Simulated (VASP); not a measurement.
The system is BaSi3.

```xyz
4
Lattice="4.7027 0.0000 0.0000 0.0000 4.7027 0.0000 0.0000 0.0000 4.7027" Properties=species:S:1:pos:R:3 pbc="T T T"
Ba    0.0000    0.0000    0.0000
Si    2.3513    0.0000    0.0000
Si    0.0000    2.3513    0.0000
Si    0.0000    0.0000    2.3513
```

* Program: VASP 6.6.1
* Task: relaxation of cell and atoms
* Functional: PBE
* Potentials or basis: VASP PAW PBE potentials, release 64 (Ba_sv, Si)
* Cutoff: 500 eV
* k mesh: 4 × 4 × 4
* Occupations: gaussian, width 0.1 eV
* Spin: no spin polarisation

At the start: pressure 30.1 GPa; volume 26.00 Å³/atom.

How do energy, volume and symmetry change on relaxing?

Over 6 steps the energy falls by 1194.2 meV/atom and the volume is 55.92 Å³/atom (+115.1 %); space group Pm-3m (No. 221, to 0.1 Å) before and after.

The path:
| step | energy change (eV) | largest force (eV/Å) | pressure (GPa) | volume (Å³) |
| --- | --- | --- | --- | --- |
| 1 | 0.0000 | 0.0000 | 30.14 | 104.00 |
| 2 | -4.7157 | 0.0000 | 0.83 | 196.37 |
| 3 | -4.7424 | 0.0000 | 0.57 | 202.57 |
| 4 | -4.7712 | 0.0000 | 0.19 | 215.36 |
| 5 | -4.7569 | 0.0000 | -0.37 | 242.55 |
| 6 | -4.7766 | 0.0000 | 0.02 | 223.67 |

Final structure:
```
Ba Si
1.0
     6.07016    0.00000    0.00000
     0.00000    6.07016    0.00000
     0.00000    0.00000    6.07016
Ba Si
1 3
Cartesian
  0.0000 0.0000 0.0000
  3.0351 0.0000 0.0000
  0.0000 3.0351 0.0000
  0.0000 0.0000 3.0351
```

Caveat: the volume moved by over 15 % at a fixed basis, so the end points are rough.

Run time: the PBE cell relaxation behind this (4 atoms in its input) needed 89 s of wall time on one MPI rank of Intel Xeon 8481C. Launch command: `mpirun -np 1 vasp_std > vasp.out`. The host was shared, so the time is rough.
